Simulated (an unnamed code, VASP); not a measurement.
Rh: VASP beside the unnamed code

File INCAR:

```
PREC = Accurate
ENCUT = 520
EDIFF = 1E-7
ISMEAR = 0
SIGMA = 0.15
LREAL = F
LASPH = T
NELM = 80
ALGO = Normal
ISIF = 2
LWAVE = F
LCHARG = F
GGA = PE
NBANDS = 14
```

The input KPOINTS:

```
Automatic mesh
0
Gamma
  26 26 26
```

Contents of POSCAR:

```
Rh
1.0
    0.0000000000      2.0107136825      2.0107136825
    2.0107136825      0.0000000000      2.0107136825
    2.0107136825      2.0107136825      0.0000000000
Rh
1
Direct
    0.0000000000      0.0000000000      0.0000000000
```

Input for the unnamed code:

```yaml
crystal:
  lattice:
    - [0.0, 2.0107136825, 2.0107136825]
    - [2.0107136825, 0.0, 2.0107136825]
    - [2.0107136825, 2.0107136825, 0.0]
  atoms:
    - { symbol: Rh, position: [0.0, 0.0, 0.0] }
basis:
  ecutwfc: 420
kpoints:
  mp_grid: { grid: [26, 26, 26] }
hamiltonian:
  xc: pbe
scf:
  occupations: { method: gaussian, width: 0.15 }
output:
  forces: true
  stress: true
  eigenvalues: true
```

Change from the starting cell: strain +0.050 along x and y, +0.050 along z, atoms carried along.

Alike in both runs: task single point; functional PBE; k mesh 26 × 26 × 26; occupations gaussian, width 0.15 eV; no spin polarisation.

|  | VASP | unnamed code |
| --- | --- | --- |
| version | VASP 6.6.1 | unnamed code |
| potentials or method | VASP PAW PBE potentials, release 64 (Rh_pv) | scalar-relativistic, plane waves, PAW |
| plane-wave cutoff (eV) | 520 | 420 |
| valence electrons in the cell | 15 | 17 |

The unnamed code gave:

```
gap on the k mesh at the Fermi level (eV) : none
pressure (GPa)                            : -25.5
```

Which values does VASP return?

gap on the k mesh at the Fermi level (eV): none; pressure (GPa): -25.4.

A gap of «none» marks a metal or a gap that the smearing closes. VASP's potentials hold 15 valence electrons a cell and the unnamed code's 17, so a difference there can come from the potentials and not from the codes.

How long it took:

- unnamed code: 2.9 s of wall time on 2 threads of an Intel Xeon at 2.7 GHz, started by `dft run input.yaml --threads 2 --pin off --max-ram 5120MiB --backend cpu --events-out ev --progress --plain --runs-dir out`.

Each time is that of a single run on a shared host, so it is rough. A run may also have computed things that aren't shown. The unnamed code was a development build. These times show the scale of the cost.
